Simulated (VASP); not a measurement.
# Bi2Se3 (R-3m) in VASP: further runs, part 2 of 3

VASP 6.6.1. Earlier steps stand in the parts before.

## (3) Single point, PBE (strain +0.050 along x and y, +0.025 along z)

Contents of INCAR:

```
PREC = Accurate
ENCUT = 520
EDIFF = 1E-6
ISMEAR = 0
SIGMA = 0.05
LREAL = False
LASPH = True
NELM = 100
ALGO = Normal
ISIF = 2
LWAVE = False
LCHARG = True
GGA = PE
LELF = True
LVHAR = True
NBANDS = 32
```

Contents of KPOINTS:

```
Automatic mesh
0
Gamma
  6 6 6
```

Contents of POSCAR:

```
Bi2Se3
1.0
    2.1983393135      1.2692117945     10.6948803845
   -2.1983393135      1.2692117945     10.6948803845
    0.0000000000     -2.5384235889     10.6948803845
Bi Se
2 3
Direct
    0.3955941725      0.3955941725      0.3955941725
    0.6044058275      0.6044058275      0.6044058275
    0.0000000000      0.0000000000      0.0000000000
    0.2210304535      0.2210304535      0.2210304535
    0.7789695465      0.7789695465      0.7789695465
```

Potentials or basis: VASP PAW PBE potentials, release 64 (Bi_d, Se).

Run with:

```sh
$ cat potpaw_PBE.64/Bi_d/POTCAR potpaw_PBE.64/Se/POTCAR > POTCAR
$ mpirun -np 1 vasp_std > vasp.out
```

OUTCAR:

```text
PREC = Accurate
   ENCUT = 520
   EDIFF = 1E-6
   ISMEAR = 0
   LREAL = False
   LASPH = True
   NELM = 100
   ISIF = 2
   GGA = PE

 ion  position               nearest neighbor table
   1  0.396  0.396  0.396-   5 3.00   5 3.00   5 3.00   3 3.23   3 3.23   3 3.23
   2  0.604  0.604  0.604-   4 3.00   4 3.00   4 3.00   3 3.23   3 3.23   3 3.23
   3  0.000  0.000  0.000-   2 3.23   2 3.23   1 3.23   1 3.23   2 3.23   1 3.23
   4  0.221  0.221  0.221-   2 3.00   2 3.00   2 3.00
   5  0.779  0.779  0.779-   1 3.00   1 3.00   1 3.00

  LATTYP: Found a trigonal (rhomboedric) cell.
 ALAT       =    10.9919998524
 COS(alpha) =     0.9200044146

  Lattice vectors:

 A1 = (   2.1983393135,   1.2692117945,  10.6948803845)
 A2 = (  -2.1983393135,   1.2692117945,  10.6948803845)
 A3 = (   0.0000000000,  -2.5384235889,  10.6948803845)

Analysis of symmetry for initial positions (statically):
=====================================================================
 Subroutine PRICEL returns:
 Original cell was already a primitive cell.

 Routine SETGRP: Setting up the symmetry group for a
 trigonal (rhombohedral) supercell.

 Subroutine GETGRP returns: Found 12 space group operations
 (whereof 12 operations were pure point group operations)
 out of a pool of 12 trial point group operations.

The static configuration has the point symmetry D_3d.

Analysis of symmetry for dynamics (positions and initial velocities):
=====================================================================
 Subroutine PRICEL returns:
 Original cell was already a primitive cell.

 Routine SETGRP: Setting up the symmetry group for a
 trigonal (rhombohedral) supercell.

 Subroutine GETGRP returns: Found 12 space group operations
 (whereof 12 operations were pure point group operations)
 out of a pool of 12 trial point group operations.
[... 124 lines left out ...]
   IALGO  =     38    algorithm
   IMIX   =      4    mixing-type and parameters
     AMIX     =   0.40;   BMIX     =  1.00
     AMIX_MAG =   1.60;   BMIX_MAG =  1.00
  volume/ion in A,a.u.               =      35.81       241.65
  Fermi-wavevector in a.u.,A,eV,Ry     =   1.055609  1.994812 15.161124  1.114311
  Thomas-Fermi vector in A             =   2.190814
   LORBIT       =      0    0 simple, 1 ext, 2 COOP (PROOUT), +10 PAW based schemes
   GGA     = PE    functional components
   LHFCALC =     F    Hartree Fock is set to
   AEXX    =    0.0000 exact exchange contribution
   IVDW    =     0    specifies the selected vdW correction
   LEPSILON=     F    determine dielectric tensor
   LRPA    =     F    only Hartree local field effects (RPA)
 non-spin polarized calculation
 Gauss-broadening in eV      SIGMA  =   0.05
  energy-cutoff  :      520.00
  volume of cell :      179.04
 maximum number of plane-waves:      4845
 NGX is ok and might be reduce to    84

 number of electron      47.9999999 magnetization

 Free energy of the ion-electron system (eV)
  ---------------------------------------------------
  ext. energy  EPLUGINS =         0.00000000
  ---------------------------------------------------
  free energy    TOTEN  =       -19.88017760 eV

  energy without entropy =      -19.88017760  energy(sigma->0) =      -19.88017760

 E-fermi :   2.4423     XC(G=0):  -8.3614

 val. band max:        2.1855031586   @ k =   0.5000   0.5000   0.3333
 cond. band min:       2.7738482748   @ k =   0.0000   0.0000   0.0000
 fundamental gap:      0.5883451162
 Fermi energy:         2.4423446504

 k-point     1 :       0.0000    0.0000    0.0000
  band No.  band energies     occupation
      1     -20.4491      2.00000
      2     -20.4479      2.00000
      3     -20.4423      2.00000
      4     -20.4423      2.00000
      5     -20.4417      2.00000
      6     -20.4417      2.00000
[... 829 lines left out ...]
     31       7.7392      0.00000
     32       9.1911      0.00000

 [... further k-points ...]

------------------------ aborting loop because EDIFF is reached ----------------------------------------

  FORCE on cell =-STRESS in cart. coord.  units (eV):
  Direction    XX          YY          ZZ          XY          YZ          ZX
  --------------------------------------------------------------------------------------
  -------------------------------------------------------------------------------------
  Total       -5.8517379     -5.8517379     -4.5979366      0.0000000     -0.0000000      0.0000000
  in kB      -52.3647986    -52.3647986    -41.1450458      0.0000000     -0.0000000      0.0000000
  external PRESSURE =     -48.6248810 kB  Pullay stress =       0.0000000 kB

 VOLUME and BASIS-vectors are now :
 -----------------------------------------------------------------------------
  energy-cutoff  :      520.00
  volume of cell :      179.04
      direct lattice vectors                 reciprocal lattice vectors
     2.198339314  1.269211795 10.694880384     0.227444415  0.131315094  0.031167561
    -2.198339314  1.269211795 10.694880384    -0.227444415  0.131315094  0.031167561
     0.000000000 -2.538423589 10.694880384     0.000000000 -0.262630189  0.031167561

 POSITION                                       TOTAL-FORCE (eV/Angst)
 -----------------------------------------------------------------------------------
      0.00000      0.00000     12.69250         0.000000      0.000000      0.270655
      0.00000      0.00000     19.39214         0.000000     -0.000000     -0.270655
      0.00000      0.00000      0.00000         0.000000      0.000000      0.000000
      0.00000      0.00000      7.09168         0.000000      0.000000      0.747703
      0.00000      0.00000     24.99296         0.000000     -0.000000     -0.747703
 -----------------------------------------------------------------------------------
    total drift:                               -0.000000     -0.000000      0.000000

  FREE ENERGIE OF THE ION-ELECTRON SYSTEM (eV)
  ---------------------------------------------------
  free  energy   TOTEN  =       -19.8801776022 eV

  energy  without entropy=      -19.8801776022  energy(sigma->0) =      -19.88017760
```

stdout:

```text
POSCAR found type information on POSCAR BiSe
 POSCAR found :  2 types and       5 ions
 scaLAPACK will be used
 LDA part: xc-table for (Slater+PW92), standard interpolation
 POSCAR, INCAR and KPOINTS ok, starting setup
 FFT: planning ... GRIDC
 FFT: planning ... GRID_SOFT
 FFT: planning ... GRID
 WAVECAR not read
 entering main loop
```

Wall time 11 min (1 thread of Intel Xeon 6975P-C (Granite Rapids), shared host); peak memory 1.1 GiB.

Results:

| Quantity | Value |
| --- | --- |
| Free energy | -19.8802 eV |
| Pressure | -4.9 GPa |
| Largest force | 0.748 eV/Å |
| Band gap on the k mesh | 0.59 eV (least direct gap 0.60 eV) |

Forces on the atoms (eV/Å):
```
Bi   0.000  0.000  0.271
Bi   0.000  0.000 -0.271
Se   0.000  0.000  0.000
Se   0.000  0.000  0.748
Se   0.000  0.000 -0.748
```

Levels at points of the mesh, in eV from the valence-band top:
```
           k point  band 20  band 21  band 22  band 23  band 24  band 25  band 26  band 27  band 28  band 29
(0.00, 0.00, 0.00)    -0.96    -0.96    -0.53    -0.53    -0.01     0.59     1.87     1.87     2.27     2.79
(0.50, 0.00, 0.00)    -1.82    -1.66    -0.88    -0.57    -0.33     1.40     2.48     2.99     3.22     3.91
(0.50, 0.50, 0.00)    -1.73    -1.30    -0.78    -0.66    -0.55     1.68     2.52     2.65     3.11     3.74
(0.50, 0.50, 0.50)    -0.92    -0.84    -0.57    -0.57    -0.19     0.75     1.93     1.93     2.18     2.72
```

Caveat: the cell differs from its parent crystal (strain +0.050 along x and y, +0.025 along z); the cell stands under tension; spin-orbit coupling is left out, which moves the levels of the heavy elements. A k mesh can miss the band edges.

## (4) Single point, PBE (strain +0.050 along x and y, -0.025 along z)

Contents of INCAR:

```
SYSTEM = Bi2Se3
PREC = Accurate
ENCUT = 520
EDIFF = 1E-7
ISMEAR = 0
SIGMA = 0.05
LREAL = .False.
LASPH = .True.
NELM = 80
ALGO = Normal
ISIF = 2
LWAVE = .False.
LCHARG = .False.
GGA = PE
NBANDS = 32
```

Contents of KPOINTS:

```
regular mesh
0
Gamma
  6 6 6
  0 0 0
```

Edit POSCAR of step 3 so:

```diff
@@ -2,5 +2,5 @@
 1.0
-    2.1983393135      1.2692117945     10.6948803845
-   -2.1983393135      1.2692117945     10.6948803845
-    0.0000000000     -2.5384235889     10.6948803845
+    2.1983393135      1.2692117945     10.1731789023
+   -2.1983393135      1.2692117945     10.1731789023
+    0.0000000000     -2.5384235889     10.1731789023
 Bi Se
```

Run with:

```sh
$ cat potpaw_PBE.64/Bi_d/POTCAR potpaw_PBE.64/Se/POTCAR > POTCAR
$ mpirun -np 1 vasp_std > vasp.out
```

It took 12 min on 1 thread of AMD EPYC 9R45 (Zen 5), shared host; peak memory 0.9 GiB.

It converged, with:

```
Free energy            : -20.0355 eV
Pressure               : -3.4 GPa
Largest force          : 0.320 eV/Å
Band gap on the k mesh : 0.40 eV
```

Forces in eV/Å, atoms in the order of the input:
```
Bi   0.000  0.000  0.196
Bi   0.000  0.000 -0.196
Se   0.000  0.000  0.000
Se   0.000  0.000  0.320
Se   0.000  0.000 -0.320
```

Stress tensor (GPa, compression positive):
```
-4.24  0.00  0.00
 0.00 -4.24  0.00
 0.00  0.00 -1.60
```

Levels at points of the mesh, in eV from the valence-band top:
```tsv
k point	band 20	band 21	band 22	band 23	band 24	band 25	band 26	band 27	band 28	band 29
(0.00, 0.00, 0.00)	-1.17	-1.10	-0.75	-0.75	0.00	0.40	1.75	1.75	2.18	2.89
(0.50, 0.00, 0.00)	-2.04	-1.75	-0.87	-0.69	-0.32	1.36	2.56	3.30	3.33	4.19
(0.50, 0.50, 0.00)	-1.92	-1.30	-0.90	-0.82	-0.44	1.70	2.73	2.79	3.21	3.97
(0.50, 0.50, 0.50)	-1.11	-1.02	-0.80	-0.80	-0.10	0.55	1.85	1.85	2.09	2.77
```

Caveat: the cell differs from its parent crystal (strain +0.050 along x and y, -0.025 along z); the cell stands under tension; spin-orbit coupling is left out, which moves the levels of the heavy elements. A k mesh can miss the band edges.

## (5) Single point, PBE (strain +0.025 along x and y, +0.025 along z)

Contents of INCAR:

```
SYSTEM = Bi2Se3
PREC     = Accurate       ! precision mode
ENCUT    = 520            ! plane-wave cutoff, eV
EDIFF    = 1E-6           ! SCF threshold, eV
ISMEAR   = 0              ! smearing method
SIGMA    = 0.05           ! smearing width, eV
LREAL    = .False.        ! projectors in reciprocal space
LASPH    = .True.         ! aspherical terms in the spheres
NELM     = 80             ! most SCF steps
ALGO     = Normal         ! electronic algorithm
ISIF     = 2              ! what is computed and relaxed
LWAVE    = .False.        ! write WAVECAR
LCHARG   = .False.        ! write CHGCAR
GGA      = PE             ! functional
NBANDS   = 32             ! bands
```

Contents of KPOINTS:

```
Automatic mesh
0
Gamma
  6 6 6
  0 0 0
```

Edit POSCAR of step 4 so:

```diff
@@ -2,5 +2,5 @@
 1.0
-    2.1983393135      1.2692117945     10.1731789023
-   -2.1983393135      1.2692117945     10.1731789023
-    0.0000000000     -2.5384235889     10.1731789023
+    2.1459979013      1.2389924660     10.6948803845
+   -2.1459979013      1.2389924660     10.6948803845
+    0.0000000000     -2.4779849320     10.6948803845
 Bi Se
```

Run with:

```sh
$ cat potpaw_PBE.64/Bi_d/POTCAR potpaw_PBE.64/Se/POTCAR > POTCAR
$ mpirun -np 1 vasp_std > vasp.out
```

It took 16 min on 1 thread of AMD EPYC 9R45 (Zen 5), shared host; peak memory 1.1 GiB.

Results (log left out):

* Free energy: -20.1059 eV
* Pressure: -3.3 GPa
* Largest force: 0.530 eV/Å
* Band gap on the k mesh: 0.68 eV (least direct gap 0.70 eV)

Forces on the atoms (eV/Å):
```
Bi   0.000  0.000  0.169
Bi   0.000  0.000 -0.169
Se   0.000  0.000  0.000
Se   0.000  0.000  0.530
Se   0.000  0.000 -0.530
```

Stress tensor (GPa, compression positive):
```
-3.33  0.00  0.00
 0.00 -3.33  0.00
 0.00  0.00 -3.13
```

Levels at points of the mesh, in eV from the valence-band top:
```csv
k point,band 21,band 22,band 23,band 24,band 25,band 26,band 27,band 28
"(0.00, 0.00, 0.00)",-1.01,-0.57,-0.57,-0.02,0.68,1.95,1.95,2.41
"(0.50, 0.00, 0.00)",-1.83,-1.05,-0.66,-0.39,1.42,2.53,2.99,3.30
"(0.50, 0.50, 0.00)",-1.44,-0.89,-0.74,-0.69,1.69,2.48,2.70,3.22
"(0.50, 0.50, 0.50)",-0.84,-0.60,-0.60,-0.26,0.84,2.02,2.02,2.34
```

Caveat: the cell differs from its parent crystal (strain +0.025 along x and y, +0.025 along z); the cell stands under tension; spin-orbit coupling is left out, which moves the levels of the heavy elements. A k mesh can miss the band edges.

[end of part 2 of 3]
